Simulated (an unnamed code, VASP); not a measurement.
# BaTe: VASP beside the unnamed code

```xyz
2
Lattice="0.0000 3.4100 3.4100 3.4100 0.0000 3.4100 3.4100 3.4100 0.0000" Properties=species:S:1:pos:R:3 pbc="T T T"
Ba    0.0000    0.0000    0.0000
Te    3.4100    3.4100    3.4100
```

Alike in both runs: task single point; functional PBE-based screened hybrid with a share of 0.2 of exact exchange and HFSCREEN = 0.2; k mesh 4 × 4 × 4; occupations fermi-dirac, width 0.05 eV; no spin polarisation.

```csv
,VASP,unnamed code
version,VASP 6.6.1,unnamed code
potentials or method,"VASP PAW PBE potentials, release 64 (Ba_sv, Te)",unnamed-code PAW
plane-wave cutoff (eV),520,420
valence electrons in the cell,16,26
```

```tsv
	VASP	unnamed code	unnamed code less VASP
gap on the k mesh at the Fermi level (eV)	1.90	1.98	+0.077
least direct gap on the mesh (eV)	2.32	2.36	+0.044
pressure (GPa)	4.1	3.7	-0.35
```

VASP's potentials were made for PBE, not for PBE-based screened hybrid. With one functional, cell and mesh, what is left measures potentials, basis and numerics. VASP's potentials hold 16 valence electrons a cell and the unnamed code's 26, so a difference there can come from the potentials and not from the codes.

Neither program's run includes spin-orbit coupling.

Run times:

- unnamed code: 19 s of wall time on 2 threads of an Intel Xeon 6975P-C (Granite Rapids), started by `dft run input.yaml --threads 2 --pin off --max-ram 5632MiB --backend cpu --events-out ev --progress --plain --runs-dir out`.

Each run was timed once on a host shared with other jobs, which can slow it. A time includes anything else that the run computed. The unnamed code was a development build. These times show the scale of the cost.
